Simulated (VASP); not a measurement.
BaCaS2, 4 atoms in the cell. The structure is trigonal, space group R-3m (No. 166). Conventional cell: a = 4.275 Å, b = 4.275 Å, c = 21.125 Å, α = 90.00°, β = 90.00°, γ = 120.00°. Within 3.9 Å of Ca (site symmetry -3m) lie 6 S at 2.92 Å. Within 4.1 Å of Ba (site symmetry -3m) lie 6 S at 3.15 Å. S (site symmetry 3m) has 3 Ca at 2.92 Å and 3 Ba at 3.15 Å and 3 S at 3.99 Å within 4.0 Å. 

```yaml
Program: VASP 6.6.1
Task: single point
Functional: PBE
Potentials_or_basis: VASP PAW PBE potentials, release 64 (Ca_sv, Ba_sv, S)
Cutoff: 520 eV
k_mesh: 4 × 4 × 4
Occupations: gaussian, width 0.01 eV
Spin: non-collinear spin, zero start, spin-orbit coupling
Starting_moments: "[[0.0, 0.0, 0.0], [0.0, 0.0, 0.0], [0.0, 0.0, 0.0], [0.0, 0.0, 0.0]] μB"
Dipole_correction: no
Further_INCAR_settings: ALGO = Normal; EDIFF = 1e-06; NBANDS = 46
```

Potentials or basis: VASP PAW PBE potentials, release 64 (Ca_sv, Ba_sv, S).

Launch:

```bash
$ cat potpaw_PBE.64/Ca_sv/POTCAR potpaw_PBE.64/Ba_sv/POTCAR potpaw_PBE.64/S/POTCAR > POTCAR
$ mpirun -np 1 vasp_ncl > vasp.out
```

Hardware: 1 thread of Intel(R) Xeon(R) Platinum 8559C (Emerald Rapids), on a shared host.

Problem. How long does it take, and how much memory?

Solution. Run time: 6.5 min on 1 thread of Intel(R) Xeon(R) Platinum 8559C (Emerald Rapids), with other jobs on the host, peak memory 1 GiB. Counts: scf iterations 13, k points 13.
